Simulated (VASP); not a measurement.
Write the native input for VASP 6.6.1 that does the following.

* Task: single point
* Functional: PBEsol
* Potentials or basis: VASP PAW PBE potentials, release 64 (Sc_sv, Al)
* Cutoff: 520 eV
* k mesh: 14 × 14 × 14
* Occupations: gaussian, width 0.1 eV
* Spin: no spin polarisation
* Dipole correction: no
* Further INCAR settings: ALGO = Fast; EDIFF = 1e-07; NBANDS = 18

The structure of ScAl3 lies in POSCAR:

```
ScAl3
1.0
    4.2341505599      0.0000000000      0.0000000000
    0.0000000000      4.2341505599      0.0000000000
    0.0000000000      0.0000000000      4.2341505599
Sc Al
1 3
Direct
    0.0000000000      0.0000000000      0.0000000000
    0.5000000000      0.0000000000      0.5000000000
    0.0000000000      0.5000000000      0.5000000000
    0.5000000000      0.5000000000      0.0000000000
```

This cell differs from its parent crystal: equal strain along all axes, cell held: +4.0 %.

The input as run:

INCAR

```
  PREC = Accurate
  ENCUT = 520
  EDIFF = 1E-7
  ISMEAR = 0
  SIGMA = 0.1
  LREAL = False
  LASPH = True
  NELM = 100
  ALGO = Fast
  ISIF = 2
  LWAVE = False
  LCHARG = True
  GGA = PS
  LELF = True
  LVHAR = True
  NBANDS = 18
```

KPOINTS

```
Automatic mesh
0
Gamma
  14 14 14
```

Potentials or basis: VASP PAW PBE potentials, release 64 (Sc_sv, Al).

Command:

```sh
$ cat potpaw_PBE.64/Sc_sv/POTCAR potpaw_PBE.64/Al/POTCAR > POTCAR
$ mpirun -np 1 vasp_std > vasp.out
```

It gave:

* Pressure: -8.4 GPa
* Band gap on the k mesh: zero (bands 10 and 11 overlap by 3.40 eV)

Caveat: the cell differs from its parent crystal (equal strain along all axes, cell held: +4.0 %); the cell stands under tension; the PAW data sets were made with another functional, which shifts forces and pressure a little.

Wall time 60 s on 1 thread of Intel(R) Xeon(R) 6975P-C (Granite Rapids) (shared host), peak memory 0.28 GiB.
